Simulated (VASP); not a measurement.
Here is a VASP 6.6.1 calculation.

File INCAR:

```
SYSTEM = AcAs
PREC = Accurate ; ENCUT = 520
EDIFF = 1E-7 ; ISMEAR = 0
SIGMA = 0.05 ; LREAL = .FALSE.
LASPH = .TRUE. ; NELM = 100
ALGO = Normal ; ISIF = 2
LWAVE = .FALSE. ; LCHARG = .FALSE.
GGA = PE ; NBANDS = 15
```

Contents of KPOINTS:

```
regular mesh
0
G
  6 6 6
  0 0 0
```

POSCAR

```
AcAs
1.0
    0.0000000000      3.4201652850      3.4201652850
    3.4201652850      0.0000000000      3.4201652850
    3.4201652850      3.4201652850      0.0000000000
Ac As
1 1
Direct
    0.5000000000      0.5000000000      0.5000000000
    0.0000000000      0.0000000000      0.0000000000
```

Potentials or basis: VASP PAW PBE potentials, release 64 (Ac, As).

Run with:

```sh
$ cat potpaw_PBE.64/Ac/POTCAR potpaw_PBE.64/As/POTCAR > POTCAR
$ mpirun -np 1 vasp_std > vasp.out
```

Question: Estimate the pressure.

Answer: -7.4 GPa.

Question: Estimate the band gap on the k mesh.

Answer: 0.28 eV (least direct gap 0.61 eV).

Caveat: the cell stands under tension; spin-orbit coupling is left out, which moves the levels of the heavy elements. A k mesh can miss the band edges.

Timing: the PBE single point behind this (2 atoms in its input) needed 19 s of wall time on one MPI rank of AMD EPYC 9R45 (Zen 5). The host was shared with other jobs, which can slow a run.
